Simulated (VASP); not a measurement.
# SiO2 (I-43m) in VASP: notebook, part 2 of 2

VASP 6.6.1. Earlier steps stand in the parts before.

## 3. Single point, r2SCAN

File POSCAR:

```
SiO2
1.0
   -4.4584913300      4.4584913300      4.4584913300
    4.4584913300     -4.4584913300      4.4584913300
    4.4584913300      4.4584913300     -4.4584913300
Si O
6 12
Direct
    0.5000000000      0.7500000000      0.2500000000
    0.7500000000      0.5000000000      0.2500000000
    0.2500000000      0.7500000000      0.5000000000
    0.2500000000      0.5000000000      0.7500000000
    0.5000000000      0.2500000000      0.7500000000
    0.7500000000      0.2500000000      0.5000000000
    0.6673263019      0.3739415773      0.0000000000
    0.2933847247      0.6260584227      0.6260584227
    0.6673263019      0.0000000000      0.3739415773
    0.3739415773      0.6673263019      0.0000000000
    0.0000000000      0.6673263019      0.3739415773
    0.6260584227      0.2933847247      0.6260584227
    0.6260584227      0.6260584227      0.2933847247
    0.0000000000      0.3739415773      0.6673263019
    0.3739415773      0.0000000000      0.6673263019
    0.3326736981      0.3326736981      0.7066152753
    0.7066152753      0.3326736981      0.3326736981
    0.3326736981      0.7066152753      0.3326736981
```

File INCAR.step1:

```
PREC = Accurate
ENCUT = 520
ISMEAR = -1
SIGMA = 0.01
LREAL = Auto
LASPH = T
NELM = 80
NBANDS = 63
GGA = PE
ALGO = Normal
EDIFF = 1E-4
LWAVE = T
LCHARG = F
```

File INCAR.step2:

```
PREC = Accurate
ENCUT = 520
EDIFF = 1E-6
ISMEAR = -1
SIGMA = 0.01
LREAL = Auto
LASPH = T
NELM = 80
ALGO = Normal
ISIF = 2
LWAVE = F
LCHARG = F
METAGGA = R2SCAN
LMIXTAU = T
NBANDS = 63
ISTART = 1
```

File KPOINTS:

```
Automatic mesh
0
Gamma
  4 4 4
```

Potentials or basis: VASP PAW PBE potentials, release 64 (Si, O).

On the command line:

```bash
$ cat potpaw_PBE.64/Si/POTCAR potpaw_PBE.64/O/POTCAR > POTCAR
$ cp INCAR.step1 INCAR
$ mpirun -np 1 vasp_std > vasp.out
$ cp INCAR.step2 INCAR
$ mpirun -np 1 vasp_std > vasp.out
```

OUTCAR:

```text
PREC = Accurate
   ENCUT = 520
   EDIFF = 1E-6
   ISMEAR = -1
   LREAL = Auto
   LASPH = T
   NELM = 80
   ISIF = 2
   METAGGA = R2SCAN
   ISTART = 1

 ion  position               nearest neighbor table
   1  0.500  0.750  0.250-   9 1.61  10 1.61  18 1.61  13 1.61
   2  0.750  0.500  0.250-  11 1.61   7 1.61  17 1.61  13 1.61
   3  0.250  0.750  0.500-  11 1.61  15 1.61  18 1.61   8 1.61
   4  0.250  0.500  0.750-  14 1.61  10 1.61  16 1.61   8 1.61
   5  0.500  0.250  0.750-  15 1.61   7 1.61  16 1.61  12 1.61
   6  0.750  0.250  0.500-   9 1.61  14 1.61  17 1.61  12 1.61
   7  0.667  0.374  0.000-   2 1.61   5 1.61
   8  0.293  0.626  0.626-   3 1.61   4 1.61
   9  0.667  0.000  0.374-   1 1.61   6 1.61
  10  0.374  0.667  0.000-   1 1.61   4 1.61
  11  0.000  0.667  0.374-   2 1.61   3 1.61
  12  0.626  0.293  0.626-   5 1.61   6 1.61
  13  0.626  0.626  0.293-   1 1.61   2 1.61
  14  0.000  0.374  0.667-   4 1.61   6 1.61
  15  0.374  0.000  0.667-   3 1.61   5 1.61
  16  0.333  0.333  0.707-   4 1.61   5 1.61
  17  0.707  0.333  0.333-   2 1.61   6 1.61
  18  0.333  0.707  0.333-   1 1.61   3 1.61
[... 204 lines left out ...]
 Fermi energy:        -2.0832475133

 k-point     1 :       0.0000    0.0000    0.0000
  band No.  band energies     occupation
      1     -22.7080      2.00000
      2     -21.8068      2.00000
      3     -21.8068      2.00000
      4     -21.8068      2.00000
      5     -21.3770      2.00000
      6     -21.3770      2.00000
[... 493 lines left out ...]
     59       9.0059      0.00000
     60       9.0059      0.00000
 [bands above 60 left out]

------------------------ aborting loop because EDIFF is reached ----------------------------------------

  FORCE on cell =-STRESS in cart. coord.  units (eV):
  Direction    XX          YY          ZZ          XY          YZ          ZX
  --------------------------------------------------------------------------------------
  -------------------------------------------------------------------------------------
  Total       -1.6891675     -1.6891675     -1.6891675      0.0000000      0.0000000      0.0000000
  in kB       -7.6341298     -7.6341298     -7.6341298      0.0000000      0.0000000      0.0000000
  external PRESSURE =      -7.6341298 kB  Pullay stress =       0.0000000 kB

 VOLUME and BASIS-vectors are now :
 -----------------------------------------------------------------------------
  energy-cutoff  :      520.00
  volume of cell :      354.51
      direct lattice vectors                 reciprocal lattice vectors
    -4.458491330  4.458491330  4.458491330     0.000000000  0.112145558  0.112145558
     4.458491330 -4.458491330  4.458491330     0.112145558  0.000000000  0.112145558
     4.458491330  4.458491330 -4.458491330     0.112145558  0.112145558  0.000000000

 POSITION                                       TOTAL-FORCE (eV/Angst)
 -----------------------------------------------------------------------------------
      2.22925      0.00000      4.45849        -0.000000     -0.000000      0.000000
      0.00000      2.22925      4.45849        -0.000000     -0.000000      0.000000
      4.45849      0.00000      2.22925        -0.000000     -0.000000      0.000000
      4.45849      2.22925      0.00000        -0.000000     -0.000000      0.000000
      2.22925      4.45849      0.00000        -0.000000     -0.000000      0.000000
      0.00000      4.45849      2.22925        -0.000000     -0.000000      0.000000
[... 10 lines left out ...]
     -0.18399      3.15044      3.15044         0.000245      0.004204      0.004204
      3.15044     -0.18399      3.15044         0.004204      0.000245      0.004204
 -----------------------------------------------------------------------------------
    total drift:                                0.000011      0.000011      0.000011

  FREE ENERGIE OF THE ION-ELECTRON SYSTEM (eV)
  ---------------------------------------------------
  free  energy   TOTEN  =      -178.5927259040 eV

  energy  without entropy=     -178.5927259040  energy(sigma->0) =     -178.59272590
```

OSZICAR.step1:

```text
N       E                     dE             d eps       ncg     rms          rms(c)
DAV:   1     0.759055236680E+03    0.75906E+03   -0.46660E+04  1024   0.134E+03
DAV:   2    -0.820870500805E+02   -0.84114E+03   -0.80881E+03  1326   0.324E+02
DAV:   3    -0.161197614924E+03   -0.79111E+02   -0.78752E+02  1208   0.108E+02
DAV:   4    -0.162620728438E+03   -0.14231E+01   -0.14189E+01  1232   0.160E+01
DAV:   5    -0.162655307175E+03   -0.34579E-01   -0.34542E-01  1224   0.237E+00    0.365E+01
DAV:   6    -0.142479433098E+03    0.20176E+02   -0.82121E+01  1139   0.343E+01    0.169E+01
DAV:   7    -0.142408230137E+03    0.71203E-01   -0.25483E+00  1288   0.524E+00    0.628E+00
DAV:   8    -0.142317432365E+03    0.90798E-01   -0.13989E-01  1200   0.184E+00    0.234E+00
DAV:   9    -0.142291191122E+03    0.26241E-01   -0.77417E-02  1240   0.126E+00    0.531E-01
DAV:  10    -0.142300872300E+03   -0.96812E-02   -0.12601E-02  1128   0.401E-01    0.248E-01
DAV:  11    -0.142302751538E+03   -0.18792E-02   -0.83972E-03  1144   0.375E-01    0.151E-01
DAV:  12    -0.142304193559E+03   -0.14420E-02   -0.11641E-03  1120   0.158E-01    0.265E-02
DAV:  13    -0.142304311594E+03   -0.11803E-03   -0.44998E-05   768   0.383E-02    0.108E-02
DAV:  14    -0.142304333081E+03   -0.21487E-04   -0.12379E-05   736   0.168E-02
   1 F= -.14230433E+03 E0= -.14230433E+03  d E =-.506880E-11
```

It took 9 min on 1 thread of Intel Xeon 6975P-C (Granite Rapids), shared host; peak memory 0.57 GiB.

Results:

- Free energy: -178.5927 eV
- Pressure: -0.8 GPa
- Largest force: 0.006 eV/Å
- Band gap on the k mesh: 6.35 eV

Forces on the atoms (eV/Å):
```
Si   0.000  0.000  0.000
Si   0.000  0.000  0.000
Si   0.000  0.000  0.000
Si   0.000  0.000  0.000
Si   0.000  0.000  0.000
Si   0.000  0.000  0.000
O    0.004 -0.004  0.000
O    0.000 -0.004 -0.004
O    0.004  0.000 -0.004
O   -0.004  0.004  0.000
O    0.000  0.004 -0.004
O   -0.004  0.000 -0.004
O   -0.004 -0.004  0.000
O    0.000 -0.004  0.004
O   -0.004  0.000  0.004
O    0.004  0.004  0.000
O    0.000  0.004  0.004
O    0.004  0.000  0.004
```

Caveat: the PAW data sets were made with another functional, which shifts forces and pressure a little. A k mesh can miss the band edges.
